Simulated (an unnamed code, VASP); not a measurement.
## Two plane-wave programs on Tl3F2

Contents of INCAR:

```
SYSTEM = Tl3F2
PREC = Accurate
ENCUT = 520
EDIFF = 1E-6
ISMEAR = 0
SIGMA = 0.1
LREAL = .FALSE.
LASPH = .TRUE.
NELM = 100
ALGO = Normal
ISIF = 2
LWAVE = .FALSE.
LCHARG = .FALSE.
GGA = PE
NBANDS = 34
```

KPOINTS

```
regular mesh
0
G
  6 6 6
  0 0 0
```

The input POSCAR:

```
Tl3F2
1.0
    1.8993743611      1.0966042986      8.8045636319
   -1.8993743611      1.0966042986      8.8045636319
    0.0000000000     -2.1932085973      8.8045636319
Tl F
3 2
Direct
    0.0000000000      0.0000000000      0.0000000000
    0.2095000000      0.2095000000      0.2095000000
    0.7905000000      0.7905000000      0.7905000000
    0.4000000000      0.4000000000      0.4000000000
    0.6000000000      0.6000000000      0.6000000000
```

Input for the unnamed code:

```yaml
crystal:
  lattice:
    - [1.8993743611, 1.0966042986, 8.8045636319]
    - [-1.8993743611, 1.0966042986, 8.8045636319]
    - [0.0, -2.1932085973, 8.8045636319]
  atoms:
    - { symbol: Tl, position: [0.0, 0.0, 0.0] }
    - { symbol: Tl, position: [0.2095, 0.2095, 0.2095] }
    - { symbol: Tl, position: [0.7905, 0.7905, 0.7905] }
    - { symbol: F, position: [0.4, 0.4, 0.4] }
    - { symbol: F, position: [0.6, 0.6, 0.6] }
basis:
  ecutwfc: 420
kpoints:
  mp_grid: { grid: [6, 6, 6] }
hamiltonian:
  xc: pbe
scf:
  occupations: { method: gaussian, width: 0.1 }
  lower_state_search: "off"
output:
  forces: true
  stress: true
  eigenvalues: true
```

Alike in both runs: task single point; functional PBE; k mesh 6 × 6 × 6; occupations gaussian, width 0.1 eV; no spin polarisation.

```csv
,VASP,unnamed code
version,VASP 6.6.1,unnamed code
potentials or method,"VASP PAW PBE potentials, release 64 (Tl_d, F)","scalar-relativistic, plane waves, PAW"
plane-wave cutoff (eV),520,420
valence electrons in the cell,53,53
```

|  | VASP | unnamed code | unnamed code less VASP |
| --- | --- | --- | --- |
| gap on the k mesh at the Fermi level (eV) | none | none | - |
| pressure (GPa) | 4.6 | 4.8 | +0.16 |
| traceless stress, the component that is largest in VASP (GPa) | 2.40 | 2.41 | +0.002 |
| rms of the force components (eV/Å) | 0.245 | 0.246 | +0.0009 |

Atom by atom the forces differ by 0.001 eV/Å (rms over components). A gap of «none» marks a metal or a gap that the smearing closes.

Spin-orbit coupling is off throughout.

Time and hardware:

|  | unnamed code | VASP |
| --- | --- | --- |
| wall time | 5.5 s | not given |
| run on | 1 thread | 1 core |
| processor | Intel Xeon 6975P-C (Granite Rapids) | Intel Xeon 6975P-C (Granite Rapids) |
| launch command | `dft run input.yaml --threads 1 --pin off --max-ram 2560MiB --backend cpu --events-out ev --progress --plain --runs-dir out` | `mpirun -np 1 vasp_std > vasp.out` |

Each run was timed once on a shared host, so it is rough. A run may also have computed things that aren't shown. The unnamed code was a development build. These times show the scale of the cost.
